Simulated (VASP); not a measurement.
Write the native input for VASP 6.6.1 that does the following.

* Task: single point
* Functional: PBE
* Potentials or basis: VASP PAW PBE potentials, release 64 (Cu, O)
* Cutoff: 520 eV
* k mesh: 16 × 16 × 8
* Occupations: fermi-dirac, width 0.5 eV
* Spin: no spin polarisation
* Dipole correction: no
* Further INCAR settings: ALGO = Normal; EDIFF = 1e-07; NBANDS = 25

The structure of CuO lies in POSCAR:

```
CuO
1.0
    2.3446500000     -1.7134000000      0.0000000000
    2.3446500000      1.7134000000      0.0000000000
   -0.8605500000      0.0000000000      5.0594400000
Cu O
2 2
Direct
    0.0032000000      0.4968000000      0.0000000000
    0.4968000000      0.0032000000      0.5000000000
    0.5714000000      0.4056000000      0.2537000000
    0.4056000000      0.5714000000      0.7537000000
```

The input as run:

INCAR

```
SYSTEM = CuO
PREC = Accurate ; ENCUT = 520
EDIFF = 1E-7 ; ISMEAR = -1
SIGMA = 0.5 ; LREAL = .FALSE.
LASPH = .TRUE. ; NELM = 80
ALGO = Normal ; ISIF = 2
LWAVE = .FALSE. ; LCHARG = .FALSE.
GGA = PE ; NBANDS = 25
```

KPOINTS

```
Automatic mesh
0
G
  16 16 8
  0 0 0
```

Potentials or basis: VASP PAW PBE potentials, release 64 (Cu, O).

Launch:

```console
$ cat potpaw_PBE.64/Cu/POTCAR potpaw_PBE.64/O/POTCAR > POTCAR
$ mpirun -np 1 vasp_std > vasp.out
```

It gave:

```json
{
 "Pressure": "9.7 GPa",
 "Largest force": "0.778 eV/Å",
 "Band gap on the k mesh": "zero (bands 17 and 18 overlap by 0.75 eV)"
}
```

Caveat: the cell stands under pressure; so wide a smearing shifts energies and pressures; semilocal functionals often make such compounds metallic where correlation or magnetic order opens a gap, which also shifts bond lengths.

It took 5.5 min on 1 thread of AMD EPYC 9R45 96-Core Processor (Zen 5), with other jobs on the host, peak memory 0.51 GiB.
